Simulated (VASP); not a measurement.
# CN2O (P1) in VASP: notebook

The runs below take CN2O through single point, with PBE+D3(BJ).

Everything below comes from runs of VASP 6.6.1. Logs are shortened: lines on timing, memory, paths and dates and some standing lists are left out, and cuts for length are marked.

## (1) The cell of the first run

The typed cell holds 16 atoms: a = 6.307 Å, b = 6.307 Å, c = 6.342 Å, α = 90.00°, β = 90.00°, γ = 90.00°.

## (2) Single point, PBE+D3(BJ)

Contents of INCAR:

```
PREC = Accurate ; ENCUT = 520
EDIFF = 1E-7 ; ISMEAR = -1
SIGMA = 0.0259 ; LREAL = Auto
LASPH = T ; NELM = 80
ALGO = Normal ; ISIF = 2
LWAVE = F ; LCHARG = T
GGA = PE ; IVDW = 12
LELF = T ; LVHAR = T
NBANDS = 54
```

Contents of KPOINTS:

```
Automatic mesh
0
Gamma
  2 2 2
  0.5 0.5 0.5
```

Contents of POSCAR:

```
CN2O
1.0
    4.4597647713     -4.4597647713      0.0000000000
    4.4597647713      4.4597647713      0.0000000000
    0.0000000000      0.0000000000      6.3421024851
C N O
4 8 4
Direct
    0.5335061650     -0.0469802805      0.5856726549
    0.1562301009      1.0790334797      0.7428281096
    0.5127054043      0.3654483103      0.4178451872
    0.9249514742      0.6292540400      0.4615253391
    0.4523972908     -0.1650863975      0.1334254692
    0.0544930086      0.6436879852     -0.0731520818
    0.8989740952      0.2554206462      0.2018034245
    0.6729335859      1.4371212000      0.8279533502
    0.1700936123      0.5833483678     -0.1882254351
    0.3676767911     -0.0156167429      0.1390931481
    0.5703623690      1.3246537212      0.9190392324
    0.8946294714      0.0837236983      0.1618192078
    0.6023531818     -0.1714925650      0.6907597300
    0.0051880539      1.1362882932      0.6667229062
    0.3670677903      0.3910327314      0.3157504952
    0.9953444246      0.7858849468      0.4209159354
```

Potentials or basis: VASP PAW PBE potentials, release 64 (C, N, O).

Launch:

```console
$ cat potpaw_PBE.64/C/POTCAR potpaw_PBE.64/N/POTCAR potpaw_PBE.64/O/POTCAR > POTCAR
$ mpirun -np 1 vasp_std > vasp.out
```

OUTCAR:

```text
PREC = Accurate
   ENCUT = 520
   EDIFF = 1E-7
   ISMEAR = -1
   LREAL = Auto
   LASPH = T
   NELM = 80
   ISIF = 2
   GGA = PE
   IVDW = 12
 IVDW          = 12

 ion  position               nearest neighbor table
   1  0.534  0.953  0.586-  13 1.12
   2  0.156  0.079  0.743-  14 1.13
   3  0.513  0.365  0.418-  15 1.14
   4  0.925  0.629  0.462-  16 1.11
   5  0.452  0.835  0.133-  10 1.08
   6  0.054  0.644  0.927-   9 1.10
[... 8 lines left out ...]
  15  0.367  0.391  0.316-   3 1.14
  16  0.995  0.786  0.421-   4 1.11

  LATTYP: Found a simple tetragonal cell.
 ALAT       =     6.3070598246
 C/A-ratio  =     1.0055561009

  Lattice vectors:

 A1 = (   4.4597647713,  -4.4597647713,   0.0000000000)
 A2 = (   4.4597647713,   4.4597647713,   0.0000000000)
 A3 = (   0.0000000000,   0.0000000000,   6.3421024851)

Analysis of symmetry for initial positions (statically):
=====================================================================
 Subroutine PRICEL returns:
 Original cell was already a primitive cell.

 Routine SETGRP: Setting up the symmetry group for a
 simple tetragonal supercell.

 Subroutine GETGRP returns: Found  1 space group operations
 (whereof  1 operations were pure point group operations)
 out of a pool of 16 trial point group operations.

The static configuration has the point symmetry C_1 .

Analysis of symmetry for dynamics (positions and initial velocities):
=====================================================================
 Subroutine PRICEL returns:
 Original cell was already a primitive cell.

 Routine SETGRP: Setting up the symmetry group for a
 simple tetragonal supercell.

 Subroutine GETGRP returns: Found  1 space group operations
 (whereof  1 operations were pure point group operations)
 out of a pool of 16 trial point group operations.

The dynamic configuration has the point symmetry C_1 .

 Subroutine INISYM returns: Found  1 space group operations
 (whereof  1 operations are pure point group operations),
 and found     1 'primitive' translations

[... 100 lines left out ...]
   NELM   =     80;   NELMIN=  2; NELMDL= -5     # of ELM steps
   EDIFF  = 0.1E-06   stopping-criterion for ELM
   LREAL  =      T    real-space projection
   EDIFFG = 0.1E-05   stopping-criterion for IOM
   NSW    =      0    number of steps for IOM
   IBRION =     -1    ionic relax: 0-MD 1-quasi-New 2-CG
   NFREE  =      0    steps in history (QN), initial steepest desc. (CG)
   ISIF   =      2    stress and relaxation
   ISYM   =      2    0-nonsym 1-usesym 2-fastsym
   POTIM  = 0.5000    time-step for ionic-motion
   TEBEG  =    0.0;   TEEND  =   0.0 temperature during run
   PSTRESS=    0.0 pullay stress
   NELECT =      80.0000    total number of electrons
   NUPDOWN=      -1.0000    fix difference up-down
   EMIN   =  10.00;   EMAX   =-10.00  energy-range for DOS
   EFERMI =   0.00;   METHOD = LEGACY
   ISMEAR =    -1;   SIGMA  =   0.03  broadening in eV -4-tet -1-fermi 0-gaus
   EFERMI_NEDOS =   21; number of points for ismear=-14 and -15
   IALGO  =     38    algorithm
   IMIX   =      4    mixing-type and parameters
     AMIX     =   0.40;   BMIX     =  1.00
     AMIX_MAG =   1.60;   BMIX_MAG =  1.00
  volume/ion in A,a.u.               =      15.77       106.41
  Fermi-wavevector in a.u.,A,eV,Ry     =   1.116372  2.109638 16.956770  1.246287
  Thomas-Fermi vector in A             =   2.252986
   LORBIT       =      0    0 simple, 1 ext, 2 COOP (PROOUT), +10 PAW based schemes
   GGA     = PE    functional components
   LHFCALC =     F    Hartree Fock is set to
   AEXX    =    0.0000 exact exchange contribution
   IVDW    =    12    specifies the selected vdW correction
   LEPSILON=     F    determine dielectric tensor
   LRPA    =     F    only Hartree local field effects (RPA)
 non-spin polarized calculation
  energy-cutoff  :      520.00
  volume of cell :      252.28
 maximum number of plane-waves:      6775
 NGX is ok and might be reduce to    48
   NGX = 23   NGY = 23   NGZ = 23

 number of electron      80.0000002 magnetization

 Free energy of the ion-electron system (eV)
  ---------------------------------------------------
  ext. energy  EPLUGINS =         0.00000000
  ---------------------------------------------------
  free energy    TOTEN  =      -123.84993042 eV

  energy without entropy =     -123.84993042  energy(sigma->0) =     -123.84993042

 E-fermi :  -2.2206     XC(G=0):  -7.8756

 val. band max:       -2.9097919316   @ k =  -0.2500  -0.2500   0.2500
 cond. band min:       2.1139173370   @ k =  -0.2500   0.2500   0.2500
 fundamental gap:      5.0237092685
 Fermi energy:        -2.2206435747

 k-point     1 :       0.2500    0.2500    0.2500
  band No.  band energies     occupation
      1     -24.6806      2.00000
      2     -24.5863      2.00000
      3     -24.4951      2.00000
      4     -24.0863      2.00000
      5     -23.5600      2.00000
      6     -23.4977      2.00000
[... 209 lines left out ...]
     51       3.5223      0.00000
     52       3.6675      0.00000
 [bands above 52 left out]

------------------------ aborting loop because EDIFF is reached ----------------------------------------

 Edisp (eV)   -1.44617

 E8    (eV) :    -0.3785

  FORCE on cell =-STRESS in cart. coord.  units (eV):
  Direction    XX          YY          ZZ          XY          YZ          ZX
  --------------------------------------------------------------------------------------
  -------------------------------------------------------------------------------------
  Total       8.38493    15.70856     9.21496     2.64817    -2.60298     0.00809
  in kB      53.25043    99.76080    58.52170    16.81780   -16.53081     0.05139
  external pressure =       70.51 kB  Pullay stress =        0.00 kB

 VOLUME and BASIS-vectors are now :
 -----------------------------------------------------------------------------
  energy-cutoff  :      520.00
  volume of cell :      252.28
      direct lattice vectors                 reciprocal lattice vectors
     4.459764771 -4.459764771  0.000000000     0.112113536 -0.112113536  0.000000000
     4.459764771  4.459764771  0.000000000     0.112113536  0.112113536  0.000000000
     0.000000000  0.000000000  6.342102485     0.000000000  0.000000000  0.157676418

 POSITION                                       TOTAL-FORCE (eV/Angst)
 -----------------------------------------------------------------------------------
      6.62956      1.87093      3.71440         0.590943      2.366879     -1.839521
      1.04922     -0.34428      4.71109         0.701457     -1.245460      0.741822
      3.91636     -0.65673      2.65002         0.494618     -0.458702      0.468878
      6.93139     -1.31874      2.92704        -3.450356     -1.398992      0.663090
      5.74110      1.70593      0.84620        -1.195360     -4.691268     -0.150029
      3.11372      2.62767      5.87816        -0.431924      1.381237      1.525407
[... 8 lines left out ...]
      3.38095      0.10688      2.00252        -0.438428      0.883394     -0.429570
      7.94386     -0.93414      2.66949         3.373896      0.988025     -0.965335
 -----------------------------------------------------------------------------------
    total drift:                                0.004192     -0.000800      0.006095

  FREE ENERGIE OF THE ION-ELECTRON SYSTEM (eV)
  ---------------------------------------------------
  free  energy   TOTEN  =      -125.2960969695 eV

  energy  without entropy=     -125.2960969695  energy(sigma->0) =     -125.29609697
```

stdout:

```text
POSCAR found type information on POSCAR C N O
 POSCAR found :  3 types and      16 ions
 scaLAPACK will be used
 LDA part: xc-table for (Slater+PW92), standard interpolation
 POSCAR, INCAR and KPOINTS ok, starting setup
 FFT: planning ... GRIDC
 FFT: planning ... GRID_SOFT
 FFT: planning ... GRID
 WAVECAR not read
 entering main loop
```

Wall time 74 s (1 thread of Intel Xeon Platinum 8124M at 3.00GHz (Skylake/Cascade Lake), shared host); peak memory 0.32 GiB.

Results:

```yaml
Free_energy: -125.2961 eV
Pressure: 7.1 GPa
Largest_force: 4.843 eV/Å
Band_gap_on_the_k_mesh: 5.02 eV
Dispersion_energy_per_atom: -0.090 eV
```

Forces on the atoms (eV/Å):
```
C    0.591  2.367 -1.840
C    0.701 -1.245  0.742
C    0.495 -0.459  0.469
C   -3.450 -1.399  0.663
N   -1.195 -4.691 -0.150
N   -0.432  1.381  1.525
N    0.050 -0.242  0.015
N   -1.170 -0.125  0.778
N    0.459 -1.567 -1.214
N    1.023  4.467  0.177
N    1.029  0.178 -0.843
N    0.048  0.125 -0.162
O   -0.537 -2.229  1.956
O   -0.546  1.568 -0.722
O   -0.438  0.883 -0.430
O    3.374  0.988 -0.965
```

Levels at points of the mesh, in eV from the valence-band top:
| k point | band 37 | band 38 | band 39 | band 40 | band 41 | band 42 | band 43 | band 44 |
| --- | --- | --- | --- | --- | --- | --- | --- | --- |
| (0.25, 0.25, 0.25) | -1.55 | -0.88 | -0.49 | -0.03 | 5.08 | 5.27 | 5.35 | 5.51 |

Caveat: the standard files for N, O and F lose accuracy on very short bonds; the cell stands under pressure; the atoms stand as in a frame of molecular dynamics; a shifted mesh leaves out Γ, where band edges can lie; forces of over 1 eV/Å act on the atoms, so gaps and moduli don't describe the material at rest.

(Continued in part 2 of 2.)
